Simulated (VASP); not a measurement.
Input of a VASP 6.6.1 run:

Contents of INCAR:

```
PREC = Accurate
ENCUT = 500
EDIFF = 1E-7
ISMEAR = 0
SIGMA = 0.1
LREAL = False
LASPH = True
NELM = 120
ALGO = Normal
ISIF = 3
LWAVE = False
LCHARG = False
GGA = PE
IBRION = 2
NSW = 90
EDIFFG = -0.04
GGA_COMPAT = False
NELMIN = 4
```

KPOINTS

```
regular mesh
0
Gamma
  6 6 4
```

File POSCAR:

```
GaP2
1.0
    3.7274508500      0.0000000000      0.0000000000
   -1.8637254300      3.2280671300      0.0000000000
    0.0000000000      0.0000000000      4.3070240000
Ga P
1 2
Direct
    0.0000000000      0.0000000000      0.0000000000
    0.3333333300      0.6666666700      0.5000000000
    0.6666666700      0.3333333300      0.5000000000
```

Potentials or basis: VASP PAW PBE potentials, release 64 (Ga_d, P).

Run with:

```sh
$ cat potpaw_PBE.64/Ga_d/POTCAR potpaw_PBE.64/P/POTCAR > POTCAR
$ mpirun -np 1 vasp_std > vasp.out
```

Question: Predict the space group after relaxing (to 0.1 Å).

Answer: P6/mmm (No. 191).

Question: What does it give for the relaxed volume?

Answer: 17.49 Å³/atom.

Stress tensor (GPa, compression positive):
```
0.11 0.00 0.00
0.00 0.11 0.00
0.00 0.00 0.33
```

Caveat: the k points lie up to 0.44 Å⁻¹ apart in the final cell, too coarse for converged energies and pressures of a metal; a cell axis changed by over 15 % at a fixed basis, so the end point is rough; an odd number of electrons without spin polarisation forces a metal; a magnetic or distorted state may lie lower.

Timing: the PBE cell relaxation behind this (3 atoms in its input) needed 3.5 min (wall time) on one MPI rank of Intel Xeon 8481C. The host was shared with other jobs.
